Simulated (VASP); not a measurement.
# Co3NiGe4 (R3) in VASP: single point with PBE

Aim: the single point of Co3NiGe4 with PBE.

Everything below comes from runs of VASP 6.6.1. Logs are shortened: lines on timing, memory, paths and dates and some standing lists are left out, and cuts for length are marked.

## 1. The cell of the first run

Symmetry: R3, No. 146, trigonal system. Conventional cell: a = 6.577 Å, b = 6.577 Å, c = 8.078 Å, α = 90.00°, β = 90.00°, γ = 120.00°. Co (site symmetry 1) has 7 Ge at 2.38 to 2.62 Å and 2 Ni at 2.83 to 2.85 Å and 4 Co at 2.85 to 2.89 Å within 3.1 Å. Within 3.2 Å of Ni (site symmetry 3) lie 7 Ge at 2.42 to 2.62 Å and 6 Co at 2.83 to 2.85 Å. Ge (site symmetry 3) has 6 Co at 2.42 to 2.61 Å and 1 Ni at 2.42 Å and 6 Ge at 2.87 to 2.91 Å within 3.2 Å. Ge (site symmetry 1) has 5 Co at 2.38 to 2.62 Å and 2 Ni at 2.42 to 2.62 Å and 6 Ge at 2.87 to 2.91 Å within 3.1 Å.

## 2. Single point, PBE

INCAR

```
SYSTEM = Co3NiGe4
  PREC = Accurate
  ENCUT = 520
  EDIFF = 1E-6
  ISMEAR = 0
  SIGMA = 0.1
  LREAL = .FALSE.
  LASPH = .TRUE.
  NELM = 60
  ALGO = Normal
  ISIF = 2
  LWAVE = .FALSE.
  LCHARG = .FALSE.
  GGA = PE
  NBANDS = 56
  KPAR = 4
```

KPOINTS

```
regular mesh
0
G
  12 12 12
  0 0 0
```

POSCAR

```
Co3NiGe4
1.0
    3.2884844558      1.8986073858      2.6927074099
   -3.2884844558      1.8986073858      2.6927074099
    0.0000000000     -3.7972147715      2.6927074099
Co Ni Ge
3 1 4
Direct
    0.8601797347      0.3660705094      0.1350305140
    0.1350305140      0.8601797347      0.3660705094
    0.3660705094      0.1350305140      0.8601797347
    0.6372625982      0.6372625982      0.6372625982
    0.3371375425      0.3371375425      0.3371375425
    0.1610403411      0.6601298874      0.8431488728
    0.8431488728      0.1610403411      0.6601298874
    0.6601298874      0.8431488728      0.1610403411
```

Potentials or basis: VASP PAW PBE potentials, release 64 (Co, Ni, Ge_d).

Launch:

```
$ cat potpaw_PBE.64/Co/POTCAR potpaw_PBE.64/Ni/POTCAR potpaw_PBE.64/Ge_d/POTCAR > POTCAR
$ mpirun -np 4 vasp_std > vasp.out
```

OUTCAR:

```text
SYSTEM = Co3NiGe4
   PREC = Accurate
   ENCUT = 520
   EDIFF = 1E-6
   ISMEAR = 0
   LREAL = .FALSE.
   LASPH = .TRUE.
   NELM = 60
   ISIF = 2
   GGA = PE

 ion  position               nearest neighbor table
   1  0.860  0.366  0.135-   6 2.38   8 2.41   7 2.41   5 2.42   8 2.61   5 2.61   7 2.62   4 2.83
                             3 2.85   2 2.85   4 2.85   3 2.89   2 2.89
   2  0.135  0.860  0.366-   7 2.38   6 2.41   8 2.41   5 2.42   6 2.61   5 2.61   8 2.62   4 2.83
                             3 2.85   1 2.85   4 2.85   3 2.89   1 2.89
   3  0.366  0.135  0.860-   8 2.38   7 2.41   6 2.41   5 2.42   7 2.61   5 2.61   6 2.62   4 2.83
                             2 2.85   1 2.85   4 2.85   2 2.89   1 2.89
   4  0.637  0.637  0.637-   8 2.42   6 2.42   7 2.42   5 2.42   8 2.62   6 2.62   7 2.62   1 2.83
                             2 2.83   3 2.83   1 2.85   2 2.85   3 2.85
   5  0.337  0.337  0.337-   3 2.42   1 2.42   2 2.42   4 2.42   3 2.61   1 2.61   2 2.61   6 2.87
                             7 2.87   8 2.87   6 2.91   7 2.91   8 2.91
   6  0.161  0.660  0.843-   1 2.38   2 2.41   3 2.41   4 2.42   2 2.61   3 2.62   4 2.62   5 2.87
                             8 2.89   7 2.89   8 2.89   7 2.89   5 2.91
   7  0.843  0.161  0.660-   2 2.38   3 2.41   1 2.41   4 2.42   3 2.61   1 2.62   4 2.62   5 2.87
                             8 2.89   6 2.89   8 2.89   6 2.89   5 2.91
   8  0.660  0.843  0.161-   3 2.38   1 2.41   2 2.41   4 2.42   1 2.61   2 2.62   4 2.62   5 2.87
                             7 2.89   6 2.89   7 2.89   6 2.89   5 2.91

  LATTYP: Found a trigonal (rhomboedric) cell.
 ALAT       =     4.6550524397
 COS(alpha) =     0.0019037430

  Lattice vectors:

 A1 = (   3.2884844558,   1.8986073858,   2.6927074099)
 A2 = (  -3.2884844558,   1.8986073858,   2.6927074099)
 A3 = (   0.0000000000,  -3.7972147715,   2.6927074099)

Analysis of symmetry for initial positions (statically):
=====================================================================
 Subroutine PRICEL returns:
 Original cell was already a primitive cell.

 Routine SETGRP: Setting up the symmetry group for a
 trigonal (rhombohedral) supercell.

 Subroutine GETGRP returns: Found  3 space group operations
 (whereof  3 operations were pure point group operations)
 out of a pool of 12 trial point group operations.

The static configuration has the point symmetry C_3 .

Analysis of symmetry for dynamics (positions and initial velocities):
=====================================================================
 Subroutine PRICEL returns:
 Original cell was already a primitive cell.

 Routine SETGRP: Setting up the symmetry group for a
 trigonal (rhombohedral) supercell.

 Subroutine GETGRP returns: Found  3 space group operations
 (whereof  3 operations were pure point group operations)
 out of a pool of 12 trial point group operations.

The dynamic configuration has the point symmetry C_3 .

 Subroutine INISYM returns: Found  3 space group operations
 (whereof  3 operations are pure point group operations),
 and found     1 'primitive' translations

----------------------------------------------------------------------------------------

                                     Primitive cell

  volume of cell :     100.8722

  direct lattice vectors                    reciprocal lattice vectors
     3.288484456  1.898607386  2.692707410     0.152045724  0.087783640  0.123791145
    -3.288484456  1.898607386  2.692707410    -0.152045724  0.087783640  0.123791145
     0.000000000 -3.797214772  2.692707410     0.000000000 -0.175567279  0.123791145

  length of vectors
     4.655052440  4.655052440  4.655052440     0.214821128  0.214821128  0.214821128

  position of ions in fractional coordinates (direct lattice)
     0.860179735  0.366070509  0.135030514
     0.135030514  0.860179735  0.366070509
     0.366070509  0.135030514  0.860179735
     0.637262598  0.637262598  0.637262598
     0.337137543  0.337137543  0.337137543
     0.161040341  0.660129887  0.843148873
     0.843148873  0.161040341  0.660129887
     0.660129887  0.843148873  0.161040341

  ion indices of the primitive-cell ions
   primitive index   ion index
                 1           1
                 2           2
                 3           3
                 4           4
                 5           5
                 6           6
                 7           7
                 8           8

----------------------------------------------------------------------------------------

 KPOINTS: regular mesh

Automatic generation of k-mesh.
 Grid dimensions read from file:
 generate k-points for:   12   12   12

 Generating k-lattice:

  Cartesian coordinates                     Fractional coordinates (reciprocal lattice)
     0.012670477  0.007315303  0.010315929     0.083333333  0.000000000  0.000000000
    -0.012670477  0.007315303  0.010315929     0.000000000  0.083333333  0.000000000
     0.000000000 -0.014630607  0.010315929    -0.000000000 -0.000000000  0.083333333

  Length of vectors
     0.017901761  0.017901761  0.017901761

  Shift w.r.t. Gamma in fractional coordinates (k-lattice)
     0.000000000  0.000000000  0.000000000

 Subroutine IBZKPT returns following result:
 ===========================================

 Found    294 irreducible k-points:

 Following reciprocal coordinates:
            Coordinates               Weight
  0.000000  0.000000  0.000000      1.000000
  0.083333  0.000000 -0.000000      6.000000
  0.166667  0.000000  0.000000      6.000000
  0.250000  0.000000  0.000000      6.000000
  0.333333  0.000000  0.000000      6.000000
  0.416667  0.000000  0.000000      6.000000
[... 16 lines left out ...]
 -0.250000  0.083333 -0.000000      6.000000
  0.250000  0.000000 -0.083333      6.000000
 [... further k-points ...]
   k-points           NKPTS =    294   k-points in BZ     NKDIM =    294   number of bands    NBANDS=     56
   number of dos      NEDOS =    301   number of ions     NIONS =      8
   total plane-waves  NPLWV =  46656
   dimension x,y,z NGX =    36 NGY =   36 NGZ =   36
   dimension x,y,z NGXF=    72 NGYF=   72 NGZF=   72
   ions per type =               3   1   4
   NGX,Y,Z   is equivalent  to a cutoff of  12.86, 12.86, 12.86 a.u.
   NGXF,Y,Z  is equivalent  to a cutoff of  25.71, 25.71, 25.71 a.u.
 SYSTEM =  Co3NiGe4
   PREC   = accura    normal or accurate (medium, high low for compatibility)
   ISTART =      0    job   : 0-new  1-cont  2-samecut
   ICHARG =      2    charge: 1-file 2-atom 10-const
   ISPIN  =      1    spin polarized calculation?
   LNONCOLLINEAR =      F non collinear calculations
   LSORBIT =      F    spin-orbit coupling
   LASPH  =      T    aspherical Exc in radial PAW
   ENCUT  =  520.0 eV  38.22 Ry    6.18 a.u.   8.66  8.66  8.66*2*pi/ulx,y,z
   NELM   =     60;   NELMIN=  2; NELMDL= -5     # of ELM steps
   EDIFF  = 0.1E-05   stopping-criterion for ELM
   LREAL  =      F    real-space projection
   EDIFFG = 0.1E-04   stopping-criterion for IOM
   NSW    =      0    number of steps for IOM
   IBRION =     -1    ionic relax: 0-MD 1-quasi-New 2-CG
   NFREE  =      0    steps in history (QN), initial steepest desc. (CG)
   ISIF   =      2    stress and relaxation
   ISYM   =      2    0-nonsym 1-usesym 2-fastsym
   POTIM  = 0.5000    time-step for ionic-motion
   TEBEG  =    0.0;   TEEND  =   0.0 temperature during run
   PSTRESS=    0.0 pullay stress
   NELECT =      93.0000    total number of electrons
   NUPDOWN=      -1.0000    fix difference up-down
   EMIN   =  10.00;   EMAX   =-10.00  energy-range for DOS
   EFERMI =   0.00;   METHOD = LEGACY
   ISMEAR =     0;   SIGMA  =   0.10  broadening in eV -4-tet -1-fermi 0-gaus
   EFERMI_NEDOS =   21; number of points for ismear=-14 and -15
   IALGO  =     38    algorithm
   IMIX   =      4    mixing-type and parameters
     AMIX     =   0.40;   BMIX     =  1.00
     AMIX_MAG =   1.60;   BMIX_MAG =  1.00
  volume/ion in A,a.u.               =      12.61        85.09
  Fermi-wavevector in a.u.,A,eV,Ry     =   1.593353  3.011001 34.542117  2.538774
  Thomas-Fermi vector in A             =   2.691596
   LORBIT       =      0    0 simple, 1 ext, 2 COOP (PROOUT), +10 PAW based schemes
   GGA     = PE    functional components
   LHFCALC =     F    Hartree Fock is set to
   AEXX    =    0.0000 exact exchange contribution
   IVDW    =     0    specifies the selected vdW correction
   LEPSILON=     F    determine dielectric tensor
   LRPA    =     F    only Hartree local field effects (RPA)
 non-spin polarized calculation
 Gauss-broadening in eV      SIGMA  =   0.10
  energy-cutoff  :      520.00
  volume of cell :      100.87
 maximum number of plane-waves:      2800
   NGX = 17   NGY = 17   NGZ = 17

 number of electron      92.9999962 magnetization

 Free energy of the ion-electron system (eV)
  ---------------------------------------------------
  ext. energy  EPLUGINS =         0.00000000
  ---------------------------------------------------
  free energy    TOTEN  =       -46.24969373 eV

  energy without entropy =      -46.22973255  energy(sigma->0) =      -46.23971314

 E-fermi :  10.1813     XC(G=0): -12.9833

 val. band max:       10.1793321411   @ k =  -0.1667   0.1667   0.0833
 cond. band min:      10.1834509563   @ k =  -0.4167   0.5000   0.1667
 fundamental gap:      0.0041188152
 Fermi energy:        10.1813123411

 k-point     1 :       0.0000    0.0000    0.0000
  band No.  band energies     occupation
      1     -14.9132      2.00000
      2     -14.8978      2.00000
      3     -14.8978      2.00000
      4     -14.8797      2.00000
      5     -14.8553      2.00000
      6     -14.8553      2.00000
[... 48 lines left out ...]
     55      13.2406      0.00000
     56      14.3663      0.00000

 k-point     2 :       0.0833    0.0000   -0.0000
  band No.  band energies     occupation
      1     -14.9131      2.00000
      2     -14.8990      2.00000
      3     -14.8967      2.00000
      4     -14.8787      2.00000
      5     -14.8563      2.00000
      6     -14.8541      2.00000
[... 1291 lines left out ...]
  band No.  band energies     occupation
      1     -14.9110      2.00000
      2     -14.9005      2.00000
      3     -14.8958      2.00000
      4     -14.8747      2.00000
      5     -14.8609      2.00000
      6     -14.8500      2.00000
[... 48 lines left out ...]
     55      14.1534      0.00000
     56      14.8506      0.00000

 [... further k-points ...]

------------------------ aborting loop because EDIFF is reached ----------------------------------------

  FORCE on cell =-STRESS in cart. coord.  units (eV):
  Direction    XX          YY          ZZ          XY          YZ          ZX
  --------------------------------------------------------------------------------------
  -------------------------------------------------------------------------------------
  Total        0.0951486      0.0951486      0.1012557     -0.0000001      0.0000000     -0.0000000
  in kB        1.5112677      1.5112677      1.6082691     -0.0000017      0.0000000     -0.0000000
  external PRESSURE =       1.5436015 kB  Pullay stress =       0.0000000 kB

 VOLUME and BASIS-vectors are now :
 -----------------------------------------------------------------------------
  energy-cutoff  :      520.00
  volume of cell :      100.87
      direct lattice vectors                 reciprocal lattice vectors
     3.288484456  1.898607386  2.692707410     0.152045724  0.087783640  0.123791145
    -3.288484456  1.898607386  2.692707410    -0.152045724  0.087783640  0.123791145
     0.000000000 -3.797214772  2.692707410     0.000000000 -0.175567279  0.123791145

 POSITION                                       TOTAL-FORCE (eV/Angst)
 -----------------------------------------------------------------------------------
      1.62487      1.81543      3.66553         0.000245     -0.011241     -0.003991
     -2.38464      0.49947      3.66553         0.009613      0.005833     -0.003991
      0.75977     -2.31489      3.66553        -0.009858      0.005408     -0.003991
      0.00000      0.00000      5.14789         0.000000      0.000000      0.009066
      0.00000      0.00000      2.72344         0.000000     -0.000000     -0.004231
     -1.64125     -1.64254      4.48152        -0.001220     -0.004603      0.002379
      2.24310     -0.60009      4.48152         0.004596      0.001245      0.002379
     -0.60186      2.24263      4.48152        -0.003377      0.003358      0.002379
 -----------------------------------------------------------------------------------
    total drift:                               -0.000000      0.000025      0.003130

  FREE ENERGIE OF THE ION-ELECTRON SYSTEM (eV)
  ---------------------------------------------------
  free  energy   TOTEN  =       -46.2496937340 eV

  energy  without entropy=      -46.2297325487  energy(sigma->0) =      -46.23971314
```

Wall time 7.2 min (4 MPI ranks of Intel Xeon Platinum 8259CL at 2.50GHz (Skylake/Cascade Lake), shared host); peak memory 1.3 GiB.

What came out:

```
Free energy            : -46.2497 eV
Pressure               : 0.2 GPa
Largest force          : 0.012 eV/Å
Band gap on the k mesh : zero (an odd number of electrons rules out a gap without spin polarisation)
```

Forces on the atoms (eV/Å):
```
Co   0.000 -0.011 -0.004
Co   0.010  0.006 -0.004
Co  -0.010  0.005 -0.004
Ni   0.000  0.000  0.009
Ge   0.000  0.000 -0.004
Ge  -0.001 -0.005  0.002
Ge   0.005  0.001  0.002
Ge  -0.003  0.003  0.002
```

Caveat: the run has no spin polarisation. Spin polarisation is off, so any magnetic state and its effect on volume and gap are missing.
